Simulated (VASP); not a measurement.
PbSe, 4 atoms in the cell. Symmetry: Pm, No. 6, monoclinic system. Conventional cell: a = 3.995 Å, b = 5.244 Å, c = 5.244 Å, α = 90.00°, β = 90.00°, γ = 90.00°. Pb (site symmetry m) has 8 Se at 2.92 to 3.74 Å and 6 Pb at 3.87 to 3.99 Å within 4.0 Å. Within 4.0 Å of Pb (site symmetry m) lie 8 Se at 2.97 to 3.70 Å and 6 Pb at 3.87 to 3.99 Å. Se (site symmetry m) has 8 Pb at 2.92 to 3.74 Å and 4 Se at 3.71 Å within 3.8 Å. Se (site symmetry m) has 8 Pb at 2.97 to 3.70 Å and 6 Se at 3.71 to 3.99 Å within 4.0 Å.  This cell differs from its parent crystal: atom 1 (Pb) moved 0.05 Å along x.

```yaml
Program: VASP 6.6.1
Task: single point
Functional: PBEsol
Potentials_or_basis: VASP PAW PBE potentials, release 64 (Pb_d, Se)
Cutoff: 520 eV
k_mesh: 6 × 6 × 8
Occupations: gaussian, width 0.05 eV
Spin: no spin polarisation
Dipole_correction: no
Further_INCAR_settings: ALGO = Normal; EDIFF = 1e-07; NBANDS = 28
```

Potentials or basis: VASP PAW PBE potentials, release 64 (Pb_d, Se).

Launch:

```console
$ cat potpaw_PBE.64/Pb_d/POTCAR potpaw_PBE.64/Se/POTCAR > POTCAR
$ mpirun -np 1 vasp_std > vasp.out
```

Hardware: 1 thread of Intel(R) Xeon(R) Platinum 8488C (Sapphire Rapids) (shared host).

**Question.** Estimate the wall time of this run.

**Answer.** Wall time 3.2 min on 1 thread of Intel(R) Xeon(R) Platinum 8488C (Sapphire Rapids) (shared host), peak memory 0.4 GiB. Counts: scf iterations 14, k points 104.
